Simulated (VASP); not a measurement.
Wanted: the native input for a VASP 6.6.1 run.

| Property | Result |
| --- | --- |
| Task | single point |
| Functional | PBE |
| Potentials or basis | VASP PAW PBE potentials, release 64 (Pd, O, S) |
| Cutoff | 520 eV |
| k mesh | 12 × 12 × 1 |
| Occupations | fermi-dirac, width 0.02 eV |
| Spin | no spin polarisation |
| Dipole correction | yes |
| Further INCAR settings | ALGO = Normal; EDIFF = 1e-07; NBANDS = 18 |

The structure of PdSO lies in POSCAR:

```
PdSO
1.0
    3.2895205604      0.0000000000      0.0000000000
   -1.6447602802      2.8488083716      0.0000000000
    0.0000000000      0.0000000000     29.1641312776
Pd O S
1 1 1
Direct
    0.0000000000      0.0000000000      0.3120426449
    0.3333333333      0.6666666667      0.3450121745
    0.6666666667      0.3333333333      0.2687399435
```

One way to write it, as run:

INCAR

```
ALGO = Normal
DIPOL = 0.5 0.5 0.309
EDIFF = 1E-7
ENCUT = 520
GGA = PE
IDIPOL = 3
ISIF = 2
ISMEAR = -1
LASPH = T
LCHARG = T
LDIPOL = T
LELF = T
LREAL = F
LVACPOTAV = T
LVHAR = T
LWAVE = F
NBANDS = 18
NELM = 100
PREC = Accurate
SIGMA = 0.02
```

KPOINTS

```
k-points
0
Gamma
  12 12 1
```

Potentials or basis: VASP PAW PBE potentials, release 64 (Pd, O, S).

Launch:

```sh
$ cat potpaw_PBE.64/Pd/POTCAR potpaw_PBE.64/O/POTCAR potpaw_PBE.64/S/POTCAR > POTCAR
$ mpirun -np 1 vasp_std > vasp.out
```

Results of the run:

The largest force is 0.271 eV/Å and the band gap on the k mesh is 0.83 eV, indirect (least direct gap 1.35 eV).

Run time: 96 s on 1 thread of Intel(R) Xeon(R) 6975P-C (Granite Rapids), on a shared host, peak memory 0.39 GiB.
